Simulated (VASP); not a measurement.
A run of VASP 6.6.1 is set up as follows.

POSCAR

```
Ti8CO16
1.0
    4.6435389800      4.6435389800      0.0000000000
   -4.6435389800      4.6435389800      0.0000000000
    0.0000000000      0.0000000000      5.9273749100
Ti O C
8 16 1
Direct
   -0.0095395600      0.5101270400     -0.0355997500
    0.5167158400      0.0007091800     -0.0421326800
   -0.0249725800      0.0149748300      0.2175129300
    0.4854492900      0.5130014800      0.2248722100
   -0.0211492700      0.4999780300      0.4674232200
    0.5236845000      0.0012020100      0.4882089500
    0.0135082400      0.0031295900      0.7171617100
    0.4851304000      0.4694169300      0.7303519500
    0.1792587300      0.4956931600      0.2706881500
    0.6938205300      0.0269831900      0.2402080400
    0.0092474300      0.2086875700      0.0170605400
    0.5132272500      0.7149626000     -0.0248597700
   -0.0159867000      0.7995985900      0.0216192000
    0.4691713800      0.3022698000      0.0097039800
    0.2700278900     -0.0578926100      0.2918786000
    0.7730767000      0.5058794200      0.2731044900
    0.1914676200      0.5040028700      0.7673575800
    0.7135852000      0.0216856300      0.7526726000
    0.0027680700      0.1986740900      0.5038324300
    0.4908494800      0.7115244900      0.5717879700
   -0.0207787200      0.7914349200      0.5347113000
    0.4743638700      0.2984688600      0.4858251000
    0.2985128100      0.0077109000      0.7711963300
    0.7835146900      0.4740908900      0.7716084800
    0.3915038400      0.7911814800      0.2868596100
```

Contents of INCAR.step1:

```
PREC = Accurate
ENCUT = 520
EDIFF = 1E-5
ISMEAR = -1
SIGMA = 0.01
LREAL = False
LASPH = True
NELM = 120
ALGO = Normal
ISIF = 2
LWAVE = True
LCHARG = False
NBANDS = 116
GGA = PE
GGA_COMPAT = False
```

INCAR.step2

```
PREC = Accurate
ENCUT = 520
EDIFF = 1E-6
ISMEAR = -1
SIGMA = 0.01
LREAL = False
LASPH = True
NELM = 120
ALGO = Normal
ISIF = 2
LWAVE = False
LCHARG = False
GGA = PE
LHFCALC = True
AEXX = 0.25
PRECFOCK = Fast
NBANDS = 116
ISTART = 1
GGA_COMPAT = False
```

Contents of KPOINTS:

```
Automatic mesh
0
Gamma
  1 1 1
```

Potentials or basis: VASP PAW PBE potentials, release 64 (Ti_sv, O, C).

Command:

```sh
$ cat potpaw_PBE.64/Ti_sv/POTCAR potpaw_PBE.64/O/POTCAR potpaw_PBE.64/C/POTCAR > POTCAR
$ cp INCAR.step1 INCAR
$ mpirun -np 1 vasp_gam > vasp.out
$ cp INCAR.step2 INCAR
$ mpirun -np 1 vasp_gam > vasp.out
```

Problem. Predict the pressure.

Solution. 4.8 GPa.

Problem. What does it give for the largest force?

Solution. 0.656 eV/Å.

Forces on the atoms (eV/Å):
```
Ti   0.061 -0.043  0.002
Ti   0.199  0.051 -0.070
Ti  -0.120 -0.039 -0.045
Ti  -0.101 -0.019  0.088
Ti   0.065  0.079 -0.022
Ti   0.010 -0.555 -0.350
Ti   0.060 -0.060  0.028
Ti  -0.198  0.201 -0.125
O   -0.266 -0.248 -0.008
O    0.190  0.138 -0.216
O    0.134 -0.248  0.044
O   -0.043 -0.089  0.132
O   -0.113  0.166 -0.055
O   -0.040  0.137 -0.104
O    0.004 -0.042 -0.044
O    0.153  0.161  0.012
O   -0.174 -0.212  0.038
O   -0.124 -0.110  0.146
O    0.141 -0.200 -0.034
O    0.180 -0.288 -0.040
O   -0.114  0.183  0.008
O   -0.174  0.311  0.187
O    0.048  0.089  0.000
O    0.147  0.219 -0.031
C    0.075  0.417  0.457
```

Caveat: the k points lie up to 1.06 Å⁻¹ apart, too coarse for converged energies, forces and pressures; the PAW data sets were made with another functional, which shifts forces and pressure a little.

Timing: the PBE0 single point behind this (25 atoms in its input) took 4.9 min of wall time on one MPI rank of Intel Xeon 8481C. The host was shared with other jobs, which can slow a run.
